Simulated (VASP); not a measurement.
Runs of VASP 6.6.1 on Be. The structure is that of space group P6_3/mmc (No. 194), or close to it. The cells are those of the table. 

| task | cell | k mesh | gap on the mesh (eV) | pressure (GPa) | relaxed volume (Å³/atom) |
| --- | --- | --- | --- | --- | --- |
| relaxation of cell and atoms | relaxed from a = 2.286, b = 2.286, c = 3.584 Å, angles 90.0, 90.0, 120.0°, 2 atoms | 9 × 9 × 6 | none | -0.2 | (a) |
| single point | a = 2.224, b = 2.224, c = 3.474 Å, angles 90.0, 90.0, 120.0°, 2 atoms | 9 × 9 × 6 | none | 0.2 | - |
| relaxation of cell and atoms | relaxed from a = 2.224, b = 2.224, c = 3.474 Å, angles 90.0, 90.0, 120.0°, 2 atoms | 21 × 21 × 12 | none | 0.0 | 7.44 |
| single point | a = 2.214, b = 2.214, c = 3.500 Å, angles 90.0, 90.0, 120.0°, 2 atoms | 21 × 21 × 12 | none | 0.2 | - |
| single point | a = 2.286, b = 2.286, c = 3.584 Å, angles 90.0, 90.0, 120.0°, 2 atoms | 9 × 9 × 6 | none | -9.9 | - |

Alike in all rows: level PBE+D3(BJ); potentials or basis VASP PAW PBE potentials, release 64 (Be); no spin polarisation; cutoff (eV) 600; smearing gaussian 0.1 eV.

Task: Estimate the missing entries.

Result: (a) 7.46.

Caveats: some runs use coarse meshes; the cell stands under tension (at least some runs).

A gap of «none» marks levels without a gap at the run's occupations.

Wall-clock times with 2 atoms in the input: PBE+D3(BJ) single point (3 runs), 3.7 to 24 s each; PBE+D3(BJ) cell relaxation (2 runs), 6.7 to 32 s each. They ran on one MPI rank of Intel Xeon Platinum 8375C (Ice Lake). Launch command: `mpirun -np 1 vasp_std > vasp.out`. The times give a sense of scale, and aren't a controlled comparison. The hosts were shared with other jobs, which can slow a run.
